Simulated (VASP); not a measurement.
Set up this calculation in VASP 6.6.1, as the native input.

* Task: relaxation of cell and atoms
* Functional: PBE
* Potentials or basis: VASP PAW PBE potentials, release 64 (Sm_3, H), 4f in core
* Cutoff: 500 eV
* k mesh: 12 × 12 × 12
* Occupations: gaussian, width 0.1 eV
* Spin: no spin polarisation
* Dipole correction: no
* Further INCAR settings: ALGO = Normal; EDIFF = 1e-07; IBRION = 2; EDIFFG = -0.01; NSW = 100; ISIF = 3

The structure of Sm3H2 lies in POSCAR:

```
Sm3H2
1.0
    3.0778920253      1.7770217881      4.0430606537
   -3.0778920253      1.7770217881      4.0430606537
    0.0000000000     -3.5540435800      4.0430606519
Sm H
3 2
Direct
    0.3379820838      0.3379820838      0.3379820838
    0.6620179162      0.6620179162      0.6620179162
    0.0000000000      0.0000000000      0.0000000000
    0.8269813053      0.8269813053      0.8269813053
    0.1730186947      0.1730186947      0.1730186947
```

The cell was generated, and may not be a known phase.

One way to write it, as run:

INCAR

```
SYSTEM = Sm3H2
ALGO     = Normal         ! electronic algorithm
EDIFF    = 1E-7           ! SCF threshold, eV
EDIFFG   = -0.01          ! ionic threshold
ENCUT    = 500            ! plane-wave cutoff, eV
GGA      = PE             ! functional
GGA_COMPAT= .FALSE.      
IBRION   = 2              ! ionic algorithm
ISIF     = 3              ! what is computed and relaxed
ISMEAR   = 0              ! smearing method
LASPH    = .TRUE.         ! aspherical terms in the spheres
LCHARG   = .FALSE.        ! write CHGCAR
LMAXMIX  = 6              ! l up to which the mixer works
LREAL    = .FALSE.        ! projectors in reciprocal space
LWAVE    = .FALSE.        ! write WAVECAR
NELM     = 200            ! most SCF steps
NELMIN   = 4            
NSW      = 100            ! ionic steps
PREC     = Accurate       ! precision mode
SIGMA    = 0.1            ! smearing width, eV
```

KPOINTS

```
k-points
0
G
  12 12 12
  0 0 0
```

Potentials or basis: VASP PAW PBE potentials, release 64 (Sm_3, H), 4f in core.

The run is started by

```sh
$ cat potpaw_PBE.64/Sm_3/POTCAR potpaw_PBE.64/H/POTCAR > POTCAR
$ mpirun -np 1 vasp_std > vasp.out
```

Results of the run:

```yaml
Relaxed_volume: 26.72 Å³/atom
Relaxed_cell: a = 5.397 Å, b = 5.397 Å, c = 5.397 Å, α = 69.71°, β = 69.71°, γ = 69.71°
Space_group_after_relaxing_to_0.1_Å: R-3m (No. 166)
Energy_gained_by_relaxing: 0.2 meV/atom
Ionic_steps: 4
Pressure_after_relaxing: 0.0 GPa
Largest_force_after_relaxing: 0.005 eV/Å
Band_gap_on_the_k_mesh: zero (an odd number of electrons rules out a gap without spin polarisation)
```

Caveat: spin-orbit coupling is left out, which moves the levels of the heavy elements; the 4f electrons are frozen in the core, so they carry no moment and show no levels.

It took 9 min on 1 thread of Intel(R) Xeon(R) 6975P-C (Granite Rapids) (shared host), peak memory 0.56 GiB.
